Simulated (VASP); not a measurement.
# Mg (I4/mmm) in VASP: notebook

The runs below take Mg through single point, with LDA.

All numbers are computed with VASP 6.6.1; they aren't measurements. Logs are shortened: lines on timing, memory, paths and dates and some standing lists are left out, and cuts for length are marked.

### Step 1. The cell of the first run

It takes space group I4/mmm (No. 139, tetragonal). Conventional cell: a = 3.546 Å, b = 3.546 Å, c = 3.368 Å, α = 90.00°, β = 90.00°, γ = 90.00°. Mg (site symmetry 4/mmm) has 14 Mg at 3.02 to 3.55 Å within 4.0 Å.

### Step 2. Single point, LDA (strain +0.000 along x and y, -0.050 along z)

INCAR

```
  ALGO = Normal
  EDIFF = 1E-6
  ENCUT = 520
  GGA = CA
  ISIF = 2
  ISMEAR = 0
  LASPH = True
  LCHARG = False
  LREAL = False
  LWAVE = False
  NBANDS = 7
  NELM = 60
  PREC = Accurate
  SIGMA = 0.15
```

KPOINTS

```
k-points
0
Gamma
  18 18 18
```

POSCAR

```
Mg
1.0
   -1.7727644967      1.7727644967      1.6841262719
    1.7727644967     -1.7727644967      1.6841262719
    1.7727644967      1.7727644967     -1.6841262719
Mg
1
Direct
    0.0000000000      0.0000000000      0.0000000000
```

Potentials or basis: VASP PAW LDA potentials, release 64 (Mg).

Command:

```console
> cat potpaw_LDA.64/Mg/POTCAR > POTCAR
> mpirun -np 1 vasp_std > vasp.out
```

OUTCAR:

```text
EDIFF = 1E-6
   ENCUT = 520
   GGA = CA
   ISIF = 2
   ISMEAR = 0
   LASPH = True
   LREAL = False
   NELM = 60
   PREC = Accurate

 ion  position               nearest neighbor table
   1  0.000  0.000  0.000-

  LATTYP: Found a body centered tetragonal cell.
 ALAT       =     3.5455289934
 C/A-ratio  =     0.9500000000

  Lattice vectors:

 A1 = (  -1.7727644967,   1.7727644967,   1.6841262719)
 A2 = (   1.7727644967,  -1.7727644967,   1.6841262719)
 A3 = (   1.7727644967,   1.7727644967,  -1.6841262719)

Analysis of symmetry for initial positions (statically):
=====================================================================
 Subroutine PRICEL returns:
 Original cell was already a primitive cell.

 Routine SETGRP: Setting up the symmetry group for a
 body centered tetragonal supercell.

 Subroutine GETGRP returns: Found 16 space group operations
 (whereof 16 operations were pure point group operations)
 out of a pool of 16 trial point group operations.

The static configuration has the point symmetry D_4h.

Analysis of symmetry for dynamics (positions and initial velocities):
=====================================================================
 Subroutine PRICEL returns:
 Original cell was already a primitive cell.

 Routine SETGRP: Setting up the symmetry group for a
 body centered tetragonal supercell.

 Subroutine GETGRP returns: Found 16 space group operations
 (whereof 16 operations were pure point group operations)
 out of a pool of 16 trial point group operations.

The dynamic configuration has the point symmetry D_4h.

 Subroutine INISYM returns: Found 16 space group operations
 (whereof 16 operations are pure point group operations),
 and found     1 'primitive' translations

----------------------------------------------------------------------------------------

                                     Primitive cell

  volume of cell :      21.1708

  direct lattice vectors                    reciprocal lattice vectors
    -1.772764497  1.772764497  1.684126272     0.000000000  0.282045360  0.296889852
     1.772764497 -1.772764497  1.684126272     0.282045360  0.000000000  0.296889852
     1.772764497  1.772764497 -1.684126272     0.282045360  0.282045360  0.000000000

  length of vectors
     3.020210129  3.020210129  3.020210129     0.409503564  0.409503564  0.398872373

  position of ions in fractional coordinates (direct lattice)
     0.000000000  0.000000000  0.000000000

  ion indices of the primitive-cell ions
   primitive index   ion index
                 1           1

----------------------------------------------------------------------------------------

 KPOINTS: k-points

Automatic generation of k-mesh.
 Grid dimensions read from file:
 generate k-points for:   18   18   18

 Generating k-lattice:

  Cartesian coordinates                     Fractional coordinates (reciprocal lattice)
     0.000000000  0.015669187  0.016493881     0.055555556  0.000000000  0.000000000
     0.015669187  0.000000000  0.016493881     0.000000000  0.055555556  0.000000000
     0.015669187  0.015669187  0.000000000     0.000000000  0.000000000  0.055555556

  Length of vectors
     0.022750198  0.022750198  0.022159576

  Shift w.r.t. Gamma in fractional coordinates (k-lattice)
     0.000000000  0.000000000  0.000000000

 Subroutine IBZKPT returns following result:
 ===========================================

 Found    480 irreducible k-points:

 Following reciprocal coordinates:
            Coordinates               Weight
  0.000000  0.000000  0.000000      1.000000
  0.055556  0.000000 -0.000000      8.000000
  0.111111  0.000000 -0.000000      8.000000
  0.166667  0.000000 -0.000000      8.000000
  0.222222  0.000000  0.000000      8.000000
  0.277778 -0.000000  0.000000      8.000000
[... 16 lines left out ...]
 -0.277778  0.055556 -0.000000     16.000000
 -0.222222  0.055556  0.000000     16.000000
 [... further k-points ...]
   k-points           NKPTS =    480   k-points in BZ     NKDIM =    480   number of bands    NBANDS=      7
   number of dos      NEDOS =    301   number of ions     NIONS =      1
   total plane-waves  NPLWV =  13824
   dimension x,y,z NGX =    24 NGY =   24 NGZ =   24
   dimension x,y,z NGXF=    48 NGYF=   48 NGZF=   48
   ions per type =               1
   NGX,Y,Z   is equivalent  to a cutoff of  13.21, 13.21, 13.21 a.u.
   NGXF,Y,Z  is equivalent  to a cutoff of  26.42, 26.42, 26.42 a.u.
 SYSTEM =  unknown system
   PREC   = accura    normal or accurate (medium, high low for compatibility)
   ISTART =      0    job   : 0-new  1-cont  2-samecut
   ICHARG =      2    charge: 1-file 2-atom 10-const
   ISPIN  =      1    spin polarized calculation?
   LNONCOLLINEAR =      F non collinear calculations
   LSORBIT =      F    spin-orbit coupling
   LASPH  =      T    aspherical Exc in radial PAW
   ENCUT  =  520.0 eV  38.22 Ry    6.18 a.u.   5.62  5.62  5.62*2*pi/ulx,y,z
   NELM   =     60;   NELMIN=  2; NELMDL= -5     # of ELM steps
   EDIFF  = 0.1E-05   stopping-criterion for ELM
   LREAL  =      F    real-space projection
   EDIFFG = 0.1E-04   stopping-criterion for IOM
   NSW    =      0    number of steps for IOM
   IBRION =     -1    ionic relax: 0-MD 1-quasi-New 2-CG
   NFREE  =      0    steps in history (QN), initial steepest desc. (CG)
   ISIF   =      2    stress and relaxation
   ISYM   =      2    0-nonsym 1-usesym 2-fastsym
   POTIM  = 0.5000    time-step for ionic-motion
   TEBEG  =    0.0;   TEEND  =   0.0 temperature during run
   PSTRESS=    0.0 pullay stress
   NELECT =       2.0000    total number of electrons
   NUPDOWN=      -1.0000    fix difference up-down
   EMIN   =  10.00;   EMAX   =-10.00  energy-range for DOS
   EFERMI =   0.00;   METHOD = LEGACY
   ISMEAR =     0;   SIGMA  =   0.15  broadening in eV -4-tet -1-fermi 0-gaus
   EFERMI_NEDOS =   21; number of points for ismear=-14 and -15
   IALGO  =     38    algorithm
   IMIX   =      4    mixing-type and parameters
     AMIX     =   0.40;   BMIX     =  1.00
     AMIX_MAG =   1.60;   BMIX_MAG =  1.00
  volume/ion in A,a.u.               =      21.17       142.87
  Fermi-wavevector in a.u.,A,eV,Ry     =   0.745600  1.408980  7.563743  0.555919
  Thomas-Fermi vector in A             =   1.841225
   LORBIT       =      0    0 simple, 1 ext, 2 COOP (PROOUT), +10 PAW based schemes
   GGA     = CA    functional components
   LHFCALC =     F    Hartree Fock is set to
   AEXX    =    0.0000 exact exchange contribution
   IVDW    =     0    specifies the selected vdW correction
   LEPSILON=     F    determine dielectric tensor
   LRPA    =     F    only Hartree local field effects (RPA)
 non-spin polarized calculation
 Gauss-broadening in eV      SIGMA  =   0.15
  energy-cutoff  :      520.00
  volume of cell :       21.17
 maximum number of plane-waves:       587
   NGX = 11   NGY = 11   NGZ = 11

 number of electron       2.0000000 magnetization

 Free energy of the ion-electron system (eV)
  ---------------------------------------------------
  ext. energy  EPLUGINS =         0.00000000
  ---------------------------------------------------
  free energy    TOTEN  =        -1.78273404 eV

  energy without entropy =       -1.77781338  energy(sigma->0) =       -1.78027371

 E-fermi :   2.9190     XC(G=0):  -8.9481

 val. band max:        2.8991150575   @ k =   0.2778   0.2778   0.1111
 cond. band min:       2.9205465646   @ k =   0.3889   0.1667   0.0000
 fundamental gap:      0.0214315071
 Fermi energy:         2.9190026416

 k-point     1 :       0.0000    0.0000    0.0000
  band No.  band energies     occupation
      1      -4.3686      2.00000
      2      15.7013      0.00000
      3      16.7837      0.00000
      4      16.7837      0.00000
      5      17.9716      0.00000
      6      18.4027      0.00000
      7      18.4027      0.00000

 k-point     2 :       0.0556    0.0000   -0.0000
  band No.  band energies     occupation
      1      -4.2906      2.00000
      2      15.3460      0.00000
      3      15.8806      0.00000
      4      16.3642      0.00000
      5      17.2260      0.00000
      6      18.3911      0.00000
      7      18.8136      0.00000

 k-point     3 :       0.1111    0.0000   -0.0000
  band No.  band energies     occupation
      1      -4.0569      2.00000
      2      13.9805      0.00000
      3      14.6402      0.00000
      4      15.5556      0.00000
      5      16.3834      0.00000
      6      17.6973      0.00000
      7      19.1882      0.00000

 k-point     4 :       0.1667    0.0000   -0.0000
  band No.  band energies     occupation
      1      -3.6688      2.00000
      2      11.9519      0.00000
      3      13.9004      0.00000
      4      14.7442      0.00000
      5      15.5937      0.00000
      6      17.0806      0.00000
      7      19.5955      0.00000

 k-point     5 :       0.2222    0.0000    0.0000
  band No.  band energies     occupation
      1      -3.1283      2.00000
      2       9.9798      0.00000
      3      13.2202      0.00000
      4      14.0383      0.00000
      5      14.9025      0.00000
      6      16.4931      0.00000
      7      20.0454      0.00000
[... 161 lines left out ...]
 k-point    22 :      -0.3333    0.0556    0.0000
  band No.  band energies     occupation
      1      -2.0048      2.00000
      2       7.2996      0.00000
      3      11.3790      0.00000
      4      13.2731      0.00000
      5      14.4318      0.00000
      6      16.5544      0.00000
      7      20.8986      0.00000

 k-point    23 :      -0.2778    0.0556   -0.0000
  band No.  band energies     occupation
      1      -2.7639      2.00000
      2       9.1118      0.00000
      3      11.8831      0.00000
      4      13.8198      0.00000
      5      14.9202      0.00000
      6      17.0587      0.00000
      7      20.1386      0.00000

 k-point    24 :      -0.2222    0.0556    0.0000
  band No.  band energies     occupation
      1      -3.3753      2.00000
      2      11.0195      0.00000
      3      12.5218      0.00000
      4      14.4814      0.00000
      5      15.5195      0.00000
      6      17.5994      0.00000
      7      19.5230      0.00000

 [... further k-points ...]

------------------------ aborting loop because EDIFF is reached ----------------------------------------

  FORCE on cell =-STRESS in cart. coord.  units (eV):
  Direction    XX          YY          ZZ          XY          YZ          ZX
  --------------------------------------------------------------------------------------
  -------------------------------------------------------------------------------------
  Total        0.0474004      0.0474004      0.0873569      0.0000000     -0.0000000      0.0000000
  in kB        3.5872020      3.5872020      6.6110590      0.0000000     -0.0000000      0.0000000
  external PRESSURE =       4.5951544 kB  Pullay stress =       0.0000000 kB

 VOLUME and BASIS-vectors are now :
 -----------------------------------------------------------------------------
  energy-cutoff  :      520.00
  volume of cell :       21.17
      direct lattice vectors                 reciprocal lattice vectors
    -1.772764497  1.772764497  1.684126272     0.000000000  0.282045360  0.296889852
     1.772764497 -1.772764497  1.684126272     0.282045360  0.000000000  0.296889852
     1.772764497  1.772764497 -1.684126272     0.282045360  0.282045360  0.000000000

 POSITION                                       TOTAL-FORCE (eV/Angst)
 -----------------------------------------------------------------------------------
      0.00000      0.00000      0.00000        -0.000000      0.000000     -0.000000
 -----------------------------------------------------------------------------------
    total drift:                                0.000000      0.000000      0.000000

  FREE ENERGIE OF THE ION-ELECTRON SYSTEM (eV)
  ---------------------------------------------------
  free  energy   TOTEN  =        -1.7827340450 eV

  energy  without entropy=       -1.7778133820  energy(sigma->0) =       -1.78027371
```

Run time: 23 s. Hardware: 1 thread of Intel Xeon 8481C, shared host; peak memory 0.18 GiB.

What came out:

```yaml
Free_energy: -1.7827 eV
Pressure: 0.5 GPa
Band_gap_on_the_k_mesh: zero (bands 1 and 2 overlap by 4.83 eV)
```

Levels at points of the mesh, in eV from the Fermi level:
```
           k point  band 1  band 2  band 3  band 4  band 5
(0.00, 0.00, 0.00)   -7.29   12.78   13.86   13.86   15.05
(0.50, 0.00, 0.00)   -1.49   -0.79    8.62    9.55   10.39
(0.50, 0.50, 0.00)   -1.73   -1.18    9.57   10.46   11.43
(0.50, 0.50, 0.50)    3.65    3.65    3.84    4.27    4.93
```

Caveat: the cell differs from its parent crystal (strain +0.000 along x and y, -0.050 along z).

### Step 3. Single point, LDA (strain +0.000 along x and y, -0.025 along z)

INCAR

```
PREC = Accurate ; ENCUT = 520
EDIFF = 1E-6 ; ISMEAR = 0
SIGMA = 0.15 ; LREAL = False
LASPH = True ; NELM = 60
ALGO = Fast ; ISIF = 2
LWAVE = False ; LCHARG = False
GGA = CA ; NBANDS = 7
```

KPOINTS

```
Automatic mesh
0
Gamma
  18 18 18
```

POSCAR

```
Mg
1.0
   -1.7727644967      1.7727644967      1.7284453843
    1.7727644967     -1.7727644967      1.7284453843
    1.7727644967      1.7727644967     -1.7284453843
Mg
1
Direct
    0.0000000000      0.0000000000      0.0000000000
```

Potentials or basis: VASP PAW LDA potentials, release 64 (Mg).

Command:

```console
> cat potpaw_LDA.64/Mg/POTCAR > POTCAR
> mpirun -np 1 vasp_std > vasp.out
```

It took 20 s on 1 thread of Intel Xeon 8481C, shared host; peak memory 0.19 GiB.

It converged, with:

```yaml
Free_energy: -1.7829 eV
Pressure: -0.6 GPa
Band_gap_on_the_k_mesh: zero (bands 1 and 2 overlap by 4.83 eV)
```

Levels at points of the mesh, in eV from the Fermi level:
| k point | band 1 | band 2 | band 3 | band 4 | band 5 | band 6 |
| --- | --- | --- | --- | --- | --- | --- |
| (0.00, 0.00, 0.00) | -7.18 | 12.95 | 13.47 | 13.47 | 15.14 | 15.41 |
| (0.50, 0.00, 0.00) | -1.51 | -0.88 | 8.67 | 9.47 | 10.37 | 11.79 |
| (0.50, 0.50, 0.00) | -1.62 | -1.07 | 9.12 | 9.90 | 10.87 | 11.99 |
| (0.50, 0.50, 0.50) | 3.77 | 3.77 | 3.95 | 4.18 | 4.38 | 7.88 |

Caveat: the cell differs from its parent crystal (strain +0.000 along x and y, -0.025 along z).

### Step 4. Single point, LDA (strain +0.000 along x and y, +0.025 along z)

INCAR

```
SYSTEM = Mg
  PREC = Accurate
  ENCUT = 520
  EDIFF = 1E-7
  ISMEAR = 0
  SIGMA = 0.15
  LREAL = .False.
  LASPH = .True.
  NELM = 80
  ALGO = Normal
  ISIF = 2
  LWAVE = .False.
  LCHARG = .False.
  GGA = CA
  NBANDS = 7
```

KPOINTS

```
regular mesh
0
Gamma
  18 18 18
  0 0 0
```

POSCAR

```
Mg
1.0
   -1.7727644967      1.7727644967      1.8170836091
    1.7727644967     -1.7727644967      1.8170836091
    1.7727644967      1.7727644967     -1.8170836091
Mg
1
Direct
    0.0000000000      0.0000000000      0.0000000000
```

Command:

```console
> cat potpaw_LDA.64/Mg/POTCAR > POTCAR
> mpirun -np 1 vasp_std > vasp.out
```

Wall time 28 s (1 thread of Intel Xeon 8481C, shared host); peak memory 0.19 GiB.

It converged, with:

```yaml
Free_energy: -1.7729 eV
Pressure: -2.3 GPa
Band_gap_on_the_k_mesh: zero (bands 1 and 2 overlap by 4.46 eV)
```

Stress tensor (GPa, compression positive):
```
-2.33  0.00  0.00
 0.00 -2.33  0.00
 0.00  0.00 -2.19
```

Levels at points of the mesh, in eV from the Fermi level:
```
           k point  band 1  band 2  band 3  band 4  band 5  band 6
(0.00, 0.00, 0.00)   -6.97   12.80   12.80   13.27   14.72   14.77
(0.50, 0.00, 0.00)   -1.51   -1.01    8.78    9.35   10.35   11.50
(0.50, 0.50, 0.00)   -1.40   -0.84    8.36    8.95    9.88   11.29
(0.50, 0.50, 0.50)    3.44    3.92    4.01    4.01    4.19    7.33
```

Caveat: the cell differs from its parent crystal (strain +0.000 along x and y, +0.025 along z).

### Step 5. Overview

```tsv
cell	gap on the mesh (eV)	pressure (GPa)
a = 3.020 Å, angles 108.1, 108.1, 112.2°, 1 atom	none	0.5
a = 3.045 Å, angles 108.8, 108.8, 110.8°, 1 atom	none	-0.6
a = 3.096 Å, angles 110.1, 110.1, 108.1°, 1 atom	none	-2.3
```

Alike in all rows: task single point; level LDA; potentials or basis VASP PAW LDA potentials, release 64 (Mg); no spin polarisation; k mesh 18 × 18 × 18; cutoff (eV) 520; smearing gaussian 0.15 eV.

Total energies depend on the potentials used, so only differences within one code and one set of settings carry meaning.

The gap in the log of VASP goes by the Fermi energy; the results here count the filled bands.